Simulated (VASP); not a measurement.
# CsH4 in VASP: further runs, part 2 of 2

VASP 6.6.1.

### Step 4. Relaxation of cell and atoms, PBE

This run uses another cell than the first one, of 11.03 Å³/atom.

Contents of INCAR:

```
PREC = Accurate
ENCUT = 600
EDIFF = 1E-6
ISMEAR = 0
SIGMA = 0.1
LREAL = F
LASPH = T
NELM = 100
ALGO = Normal
ISIF = 3
LWAVE = F
LCHARG = F
GGA = PE
IBRION = 2
NSW = 100
EDIFFG = -0.01
```

Contents of KPOINTS:

```
regular mesh
0
Gamma
  12 12 8
```

Contents of POSCAR:

```
CsH4
1.0
    3.5587919071      0.0000000000      0.0000000000
   -1.7793959536      3.0820041983      0.0000000000
    0.0000000000      0.0000000000      5.0274677260
Cs H
1 4
Direct
    0.0000000000      0.0000000000      0.5000000000
    0.5000000000      0.0000000000      0.0000000000
    0.0000000000      0.5000000000      0.0000000000
    0.5000000000      0.5000000000      0.0000000000
    0.0000000000      0.0000000000      0.0000000000
```

Potentials or basis: VASP PAW PBE potentials, release 64 (Cs_sv, H).

Run with:

```console
$ cat potpaw_PBE.64/Cs_sv/POTCAR potpaw_PBE.64/H/POTCAR > POTCAR
$ mpirun -np 1 vasp_std > vasp.out
```

OUTCAR:

```text
PREC = Accurate
   ENCUT = 600
   EDIFF = 1E-6
   ISMEAR = 0
   LREAL = F
   LASPH = T
   NELM = 100
   ISIF = 3
   GGA = PE
   IBRION = 2
   NSW = 100
   EDIFFG = -0.01

 ion  position               nearest neighbor table
   1  0.000  0.000  0.500-
   2  0.500  0.000  0.000-
   3  0.000  0.500  0.000-
   4  0.500  0.500  0.000-
   5  0.000  0.000  0.000-

  LATTYP: Found a hexagonal cell.
 ALAT       =     3.5587919071
 C/A-ratio  =     1.4126894343

  Lattice vectors:

 A1 = (   3.5587919071,   0.0000000000,   0.0000000000)
 A2 = (  -1.7793959536,   3.0820041983,   0.0000000000)
 A3 = (   0.0000000000,   0.0000000000,   5.0274677260)

[... 382 lines left out ...]
  free energy    TOTEN  =        -9.83135831 eV

  energy without entropy =       -9.82788376  energy(sigma->0) =       -9.82962104

 E-fermi :   3.0649     XC(G=0):  -9.1940

 val. band max:        3.0325684528   @ k =   0.2500   0.0833   0.2500
 cond. band min:       3.0687266630   @ k =   0.5000   0.0000   0.2500
 fundamental gap:      0.0361582102
 Fermi energy:         3.0648809149

 k-point     1 :       0.0000    0.0000    0.0000
  band No.  band energies     occupation
      1     -20.6796      2.00000
      2      -7.3285      2.00000
      3      -5.8942      2.00000
      4      -5.8942      2.00000
      5      -5.8412      2.00000
      6       3.2095      0.04081
      7       5.0791      0.00000
      8       5.0791      0.00000
      9       6.5587      0.00000
     10       8.1127      0.00000
[... 287 lines left out ...]
 k-point    24 :       0.3333    0.0000    0.1250
  band No.  band energies     occupation
      1     -20.2671      2.00000
      2      -8.3048      2.00000
      3      -7.0132      2.00000
      4      -6.4464      2.00000
      5      -3.9050      2.00000
      6       0.4257      2.00000
      7       3.1738      0.12363
      8       4.6604      0.00000
      9       5.2855      0.00000
     10       5.8626      0.00000

 [... further k-points ...]
[... 5 lines left out ...]
  --------------------------------------------------------------------------------------
  -------------------------------------------------------------------------------------
  Total        0.0076607      0.0076607      0.0450218     -0.0000000     -0.0000000      0.0000000
  in kB        0.2185975      0.2185975      1.2846880     -0.0000000     -0.0000000      0.0000000
  external PRESSURE =       0.5739610 kB  Pullay stress =       0.0000000 kB
[... 20 lines left out ...]
  FREE ENERGIE OF THE ION-ELECTRON SYSTEM (eV)
  ---------------------------------------------------
  free  energy   TOTEN  =        -9.8313583143 eV

  energy  without entropy=       -9.8278837558  energy(sigma->0) =       -9.82962104

 reached required accuracy - stopping structural energy minimisation
```

Run time: 75 s. Hardware: 1 thread of Intel Xeon 6975P-C (Granite Rapids), shared host; peak memory 0.23 GiB.

Results:

```
Free energy                           : -9.8314 eV
Relaxed volume                        : 11.23 Å³/atom
Relaxed cell                          : a = 3.596 Å, b = 3.596 Å, c = 5.014 Å, α = 90.00°, β = 90.00°, γ = 120.00°
Space group after relaxing (to 0.1 Å) : P6/mmm (No. 191)
Energy gained by relaxing             : 0.8 meV/atom
Ionic steps                           : 6
Pressure after relaxing               : 0.1 GPa
Band gap on the k mesh                : zero (an odd number of electrons rules out a gap without spin polarisation)
```

Stress tensor (GPa, compression positive):
```
0.02 0.00 0.00
0.00 0.02 0.00
0.00 0.00 0.13
```

Step by step:
| step | energy change (eV) | largest force (eV/Å) | pressure (GPa) | volume (Å³) |
| --- | --- | --- | --- | --- |
| 1 | 0.0000 | 0.0000 | 0.54 | 55.14 |
| 2 | -0.0022 | 0.0000 | 0.38 | 55.44 |
| 3 | -0.0037 | 0.0000 | 0.16 | 55.96 |
| 4 | -0.0037 | 0.0000 | 0.16 | 55.98 |
| 5 | -0.0037 | 0.0000 | 0.16 | 56.00 |
| 6 | -0.0039 | 0.0000 | 0.06 | 56.15 |

Final structure:
```
Cs H
1.0
     3.59603    0.00000    0.00000
    -1.79801    3.11425    0.00000
     0.00000    0.00000    5.01371
Cs H
1 4
Direct
  0.00000 0.00000 0.50000
  0.50000 0.00000 0.00000
  0.00000 0.50000 0.00000
  0.50000 0.50000 0.00000
  0.00000 0.00000 0.00000
```

Levels at points of the mesh, in eV from the Fermi level:
```csv
k point,band 3,band 4,band 5,band 6,band 7,band 8,band 9,band 10
"(0.00, 0.00, 0.00)",-8.96,-8.96,-8.91,0.14,2.01,2.01,3.49,5.05
"(0.50, 0.00, 0.00)",-9.73,-9.68,-5.47,-4.96,-0.35,1.24,1.49,2.64
"(0.00, 0.00, 0.50)",-8.95,-8.95,-6.68,0.43,2.37,2.52,2.52,3.08
"(0.50, 0.00, 0.50)",-10.36,-9.65,-5.69,-3.92,0.47,0.87,1.36,4.50
```

Caveat: spin-orbit coupling is left out, which moves the levels of the heavy elements; an odd number of electrons without spin polarisation forces a metal; a magnetic or distorted state may lie lower.

### Step 5. Summary

```csv
task,cell,k mesh,cutoff (eV),gap on the mesh (eV),pressure (GPa)
single point,"a = 3.581, b = 3.581, c = 5.076 Å, angles 90.0, 90.0, 120.0°, 5 atoms, atomic positions A",6 × 6 × 2,520,none,0.1
single point,"a = 3.587, b = 3.587, c = 5.004 Å, angles 90.0, 90.0, 120.0°, 5 atoms, atomic positions B",12 × 12 × 8,520,none,0.2
relaxation of cell and atoms,"relaxed from a = 3.559, b = 3.559, c = 5.027 Å, angles 90.0, 90.0, 120.0°, 5 atoms, atomic positions B",12 × 12 × 8,600,none,0.1
```

Alike in all rows: level PBE; potentials or basis VASP PAW PBE potentials, release 64 (Cs_sv, H); no spin polarisation; smearing gaussian 0.1 eV.

Caveats: some runs use coarse meshes; spin-orbit coupling is left out, which moves the levels of the heavy elements; an odd number of electrons without spin polarisation forces a metal; a magnetic or distorted state may lie lower.

Absolute energies hang on the potentials; compare differences alone.

The gap in the log of VASP goes by the Fermi energy; the results here count the filled bands.